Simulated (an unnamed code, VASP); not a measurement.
One calculation of WC, two programs

The input POSCAR:

```
WC
1.0
    2.9005014360      0.0000000000     -0.0435075215
   -1.4502507180      2.5119079273      0.0217537608
   -0.0424350000      0.0000000000      2.8290000000
W C
1 1
Direct
    0.0000000000      0.0000000000      0.0000000000
    0.6666666667      0.3333333333      0.5000000000
```

File INCAR.step1:

```
PREC = Accurate ; ENCUT = 520
ISMEAR = 0 ; SIGMA = 0.15
LREAL = False ; LASPH = True
NELM = 80 ; NBANDS = 16
GGA = PE ; ALGO = Normal
EDIFF = 1E-4 ; LWAVE = True
LCHARG = False
```

INCAR.step2

```
PREC = Accurate ; ENCUT = 520
EDIFF = 1E-7 ; ISMEAR = 0
SIGMA = 0.15 ; LREAL = False
LASPH = True ; NELM = 80
ALGO = Normal ; ISIF = 2
LWAVE = False ; LCHARG = False
METAGGA = R2SCAN ; LMIXTAU = True
NBANDS = 16 ; ISTART = 1
```

Contents of KPOINTS:

```
regular mesh
0
Gamma
  18 18 16
```

Input for the unnamed code:

```yaml
crystal:
  lattice:
    - [2.900501436, 0.0, -0.0435075215]
    - [-1.450250718, 2.5119079273, 0.0217537608]
    - [-0.042435, 0.0, 2.829]
  atoms:
    - { symbol: W, position: [0.0, 0.0, 0.0] }
    - { symbol: C, position: [0.6666666667, 0.3333333333, 0.5] }
basis:
  ecutwfc: 500
kpoints:
  mp_grid: { grid: [18, 18, 16] }
hamiltonian:
  xc: r2scan
scf:
  occupations: { method: gaussian, width: 0.15 }
output:
  forces: true
  stress: true
  eigenvalues: true
```

Change from the starting cell: strain -0.0300 x Voigt [0, 0, 0, 0, 1, 0], atoms carried along.

Alike in both runs: task single point; functional r2SCAN; k mesh 18 × 18 × 16; occupations gaussian, width 0.15 eV; no spin polarisation.

|  | VASP | unnamed code |
| --- | --- | --- |
| version | VASP 6.6.1 | unnamed code |
| potentials or method | VASP PAW PBE potentials, release 64 (W_sv, C) | scalar-relativistic, plane waves, PAW |
| plane-wave cutoff (eV) | 520 | 500 |
| valence electrons in the cell | 18 | 18 |

VASP gave:

| Quantity | Value |
| --- | --- |
| gap on the k mesh at the Fermi level (eV) | none |
| pressure (GPa) | 6.7 |
| traceless stress, the component that is largest in VASP (GPa) | 9.87 |
| rms of the force components (eV/Å) | 0.016 |

Question: Estimate the unnamed code's values.

Answer: gap on the k mesh at the Fermi level (eV): none; pressure (GPa): 4.7; traceless stress, the component that is largest in VASP (GPa): 9.78; rms of the force components (eV/Å): 0.016.

VASP's potentials were made for PBE, not for r2SCAN. Atom by atom the forces differ by 0.000 eV/Å (rms over components). A gap of «none» marks a metal or a gap that the smearing closes.

Spin-orbit coupling is off throughout.

How long it took:

- unnamed code: 53 s of wall time on 1 thread of an Intel Xeon at 2.7 GHz, started by `dft run input.yaml --threads 1 --pin off --max-ram 2560MiB --backend cpu --events-out ev --progress --plain --runs-dir out`.

Each run was timed once on a shared host, so it is rough. A run may also have computed things that aren't shown. The unnamed code was a development build. These times show the scale of the cost.
